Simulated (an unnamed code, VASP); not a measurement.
# MnS in VASP and in the unnamed code

The input POSCAR:

```
MnS
1.0
    3.9535769233      0.0000000000      0.0000000000
   -1.9767884617      3.4238980514      0.0000000000
    0.0000000000      0.0000000000      6.3425288600
Mn S
2 2
Direct
    0.6666666667      0.3333333333      0.4988446700
    0.3333333333      0.6666666667      0.9988446700
    0.3333333333      0.6666666667      0.6261543000
    0.6666666667      0.3333333333      0.1261543000
```

Contents of INCAR.step1:

```
SYSTEM = MnS
ALGO = Normal ; EDIFF = 1E-5
ENCUT = 520 ; GGA = PE
ISIF = 2 ; ISMEAR = -1
ISPIN = 2 ; KPAR = 4
LASPH = .TRUE. ; LMAXMIX = 4
LORBIT = 11 ; LREAL = .FALSE.
LWAVE = .TRUE. ; MAGMOM = 4 4 0 0
NBANDS = 31 ; NELM = 150
PREC = Accurate ; SIGMA = 0.05
```

Contents of INCAR.step2:

```
SYSTEM = MnS
AEXX = 0.25 ; ALGO = Normal
EDIFF = 1E-6 ; ENCUT = 520
GGA = PS ; ISIF = 2
ISMEAR = -1 ; ISPIN = 2
ISTART = 1 ; KPAR = 4
LASPH = .TRUE. ; LCHARG = .TRUE.
LHFCALC = .TRUE. ; LMAXMIX = 4
LORBIT = 11 ; LREAL = .FALSE.
LVHAR = .TRUE. ; LWAVE = .FALSE.
MAGMOM = 4 4 0 0 ; NBANDS = 31
NELM = 150 ; PREC = Accurate
PRECFOCK = Normal ; SIGMA = 0.05
```

Contents of KPOINTS:

```
k-points
0
G
  4 4 2
  0 0 0
```

File input.yaml:

```yaml
crystal:
  lattice:
    - [3.9535769233, 0.0, 0.0]
    - [-1.9767884617, 3.4238980514, 0.0]
    - [0.0, 0.0, 6.34252886]
  atoms:
    - { symbol: Mn, position: [0.6666666667, 0.3333333333, 0.49884467], spin: 4.0 }
    - { symbol: Mn, position: [0.3333333333, 0.6666666667, 0.99884467], spin: 4.0 }
    - { symbol: S, position: [0.3333333333, 0.6666666667, 0.6261543] }
    - { symbol: S, position: [0.6666666667, 0.3333333333, 0.1261543] }
hamiltonian:
  xc: { exchange: pbesol, correlation: pbesol, exx: { coeff: 0.25 } }
  pseudopotentials: { kind: paw }
magnetization:
  spin_polarized: true
kpoints:
  mp_grid: { grid: [4, 4, 2] }
  band_path:
    path:
      - [[0.0, 0.0, 0.0], [0.5, 0.0, 0.0], [0.3333333333, 0.3333333333, 0.0], [0.0, 0.0, 0.0], [0.0, 0.0, 0.5], [0.5, 0.0, 0.5], [0.3333333333, 0.3333333333, 0.5], [0.0, 0.0, 0.5]]
      - [[0.5, 0.0, 0.5], [0.5, 0.0, 0.0]]
      - [[0.3333333333, 0.3333333333, 0.0], [0.3333333333, 0.3333333333, 0.5]]
    npoints: 4
scf:
  occupations: { method: fermi_dirac, width: 0.05 }
  n_extra_bands: 10
output:
  forces: true
  stress: true
  eigenvalues: true
  fatbands: false
```

Alike in both runs: functional PBEsol-based global hybrid with a share of 0.25 of exact exchange; k mesh 4 × 4 × 2; occupations fermi-dirac, width 0.05 eV; collinear spin.

|  | VASP | unnamed code |
| --- | --- | --- |
| version | VASP 6.6.1 | unnamed code |
| potentials or method | VASP PAW PBE potentials, release 64 (Mn_pv, S) | unnamed-code PAW |
| plane-wave cutoff (eV) | 520 | 420 |
| valence electrons in the cell | 38 | 42 |
| task | single point | band structure |

|  | VASP | unnamed code | unnamed code less VASP |
| --- | --- | --- | --- |
| gap on the k mesh at the Fermi level (eV) | 2.67 | 2.64 | -0.032 |
| least direct gap on the mesh (eV) | 2.88 | 2.83 | -0.057 |
| pressure (GPa) | 2.6 | 2.7 | +0.06 |
| traceless stress, the component that is largest in VASP (GPa) | 1.73 | 1.73 | +0.005 |
| rms of the force components (eV/Å) | 0.187 | 0.187 | +0.0003 |
| net moment per atom (μB) | 2.50 | 2.50 | 0.000 |
| size of the moment on the site where the two differ most (μB) | 4.51 | 4.31 | -0.208 |

VASP's potentials were made for PBE, not for PBEsol-based global hybrid. Site moments also hang on the region over which each program counts them. Atom by atom the forces differ by 0.000 eV/Å (rms over components). VASP's potentials hold 38 valence electrons a cell and the unnamed code's 42, so a difference there can come from the potentials and not from the codes.

The k mesh is coarse, so the values compare programs but aren't converged. Noted on the unnamed code's run: the magnetic or orbital state may not be the lowest.

Time and hardware:

- unnamed code: 127 s of wall time on 2 threads of an AMD EPYC 9R45 (Zen 5), started by `dft run input.yaml --threads 2 --pin off --max-ram 5632MiB --backend cpu --events-out ev --progress --plain --runs-dir out`.

Each time is that of a single run on a host shared with other jobs, which can slow it. A time includes anything else that the run computed. The unnamed code was a development build.
